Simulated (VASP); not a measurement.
Runs of VASP 6.6.1 on Re. The structure is that of space group P6_3/mmc (No. 194), or close to it. The cells are those of the table. 

| task | cell | cutoff (eV) | gap on the mesh (eV) | pressure (GPa) |
| --- | --- | --- | --- | --- |
| electric field gradients | a = 2.551, b = 2.551, c = 4.162 Å, angles 90.0, 90.0, 120.0°, 2 atoms | 520 | none | 131.5 |
| single point | a = 2.551, b = 2.551, c = 4.162 Å, angles 90.0, 90.0, 120.0°, 2 atoms | 600 | none | 131.6 |
| single point | a = 2.681, b = 2.681, c = 4.162 Å, angles 90.0, 90.0, 120.0°, 2 atoms | 600 | none | 55.2 |
| electric field gradients | a = 2.681, b = 2.681, c = 4.162 Å, angles 90.0, 90.0, 120.0°, 2 atoms | 520 | none | (a) |

Alike in all rows: level LDA; potentials or basis VASP PAW LDA potentials, release 64 (Re); no spin polarisation; k mesh 14 × 14 × 8; smearing fermi-dirac 0.05 eV.

Problem. Fill in the values left out.

Solution. (a) 55.1.

Caveats: spin-orbit coupling is left out, which moves the levels of the heavy elements; the stress differs along the axes, from 125 to 135 GPa (at least some runs); the stress differs along the axes, from 47 to 72 GPa (at least some runs).

A k mesh can miss the band edges, and the runs leave out spin-orbit coupling on Re.

A gap of «none» marks levels without a gap at the run's occupations.

Time and hardware: 4 timed runs behind this (inputs of 2 atoms) took 19 to 33 s of wall time each, on one MPI rank of Intel Xeon 8481C. Launch command: `mpirun -np 1 vasp_std > vasp.out`. The hosts were shared, so the times are rough.
